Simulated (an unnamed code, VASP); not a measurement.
**One calculation of Si2Mo, two programs**

The input INCAR:

```
SYSTEM = Si2Mo
ALGO     = Normal         ! electronic algorithm
EDIFF    = 1E-6           ! SCF threshold, eV
EDIFFG   = -0.04          ! ionic threshold
ENCUT    = 600            ! plane-wave cutoff, eV
GGA      = PE             ! functional
IBRION   = 2              ! ionic algorithm
ISIF     = 3              ! what is computed and relaxed
ISMEAR   = 0              ! smearing method
LASPH    = .True.         ! aspherical terms in the spheres
LCHARG   = .False.        ! write CHGCAR
LREAL    = .False.        ! projectors in reciprocal space
LWAVE    = .False.        ! write WAVECAR
NELM     = 80             ! most SCF steps
NSW      = 90             ! ionic steps
PREC     = Accurate       ! precision mode
SIGMA    = 0.1            ! smearing width, eV
```

File KPOINTS:

```
k-points
0
Gamma
  4 4 4
  0 0 0
```

The input POSCAR:

```
Si2Mo
1.0
    0.0000000000      3.5935038102      3.5935038102
    3.5935038102      0.0000000000      3.5935038102
    3.5935038102      3.5935038102      0.0000000000
Si Mo
4 2
Direct
    0.6250000000      0.6250000000      0.6250000000
    0.1250000000      0.6250000000      0.6250000000
    0.6250000000      0.6250000000      0.1250000000
    0.6250000000      0.1250000000      0.6250000000
    0.5000000000      0.5000000000      0.5000000000
    0.7500000000      0.7500000000      0.7500000000
```

Input for the unnamed code:

```yaml
crystal:
  lattice:
    - [0.0, 3.5935038102, 3.5935038102]
    - [3.5935038102, 0.0, 3.5935038102]
    - [3.5935038102, 3.5935038102, 0.0]
  atoms:
    - { symbol: Si, position: [0.625, 0.625, 0.625] }
    - { symbol: Si, position: [0.125, 0.625, 0.625] }
    - { symbol: Si, position: [0.625, 0.625, 0.125] }
    - { symbol: Si, position: [0.625, 0.125, 0.625] }
    - { symbol: Mo, position: [0.5, 0.5, 0.5] }
    - { symbol: Mo, position: [0.75, 0.75, 0.75] }
basis:
  ecutwfc: 420
kpoints:
  mp_grid: { grid: [4, 4, 4] }
hamiltonian:
  xc: pbe
scf:
  occupations: { method: gaussian, width: 0.1 }
  lower_state_search: "off"
output:
  forces: true
  stress: true
  eigenvalues: true
relax:
  adjacent_minimum: "off"
  f_tol: 0.04
  max_steps: 70
  cell: { stress_tol: 0.4 }
```

Alike in both runs: task relaxation of cell and atoms; functional PBE; k mesh 4 × 4 × 4; occupations gaussian, width 0.1 eV; no spin polarisation.

|  | VASP | unnamed code |
| --- | --- | --- |
| version | VASP 6.6.1 | unnamed code |
| potentials or method | VASP PAW PBE potentials, release 64 (Si, Mo_sv), cutoff 600 eV | scalar-relativistic, plane waves, PAW |
| valence electrons in the cell | 44 | 44 |

|  | VASP | unnamed code | unnamed code less VASP |
| --- | --- | --- | --- |
| gap on the k mesh at the Fermi level, each at its own relaxed structure (eV) | none | none | - |
| relaxed volume (Å³/atom) | 52.65 | 52.33 | -0.324 |
| relaxed length of the cell vector where the two differ most in proportion (Å) | 7.645 | 7.629 | -0.0157 |

A gap of «none» marks a metal or a gap that the smearing closes.

The k mesh is coarse, so the values compare programs but aren't converged. Noted on VASP's run: the volume moved by over 15 %.

Cost of the runs:

- unnamed code: 22 s of wall time on 1 thread of an Intel Xeon 6975P-C (Granite Rapids), started by `dft run input.yaml --threads 1 --pin off --max-ram 2560MiB --backend cpu --events-out ev --progress --plain --runs-dir out`.

Each run was timed once on a shared host, so it is rough. The unnamed code's time covers its whole relaxation, of 14 steps. The unnamed code was a development build.
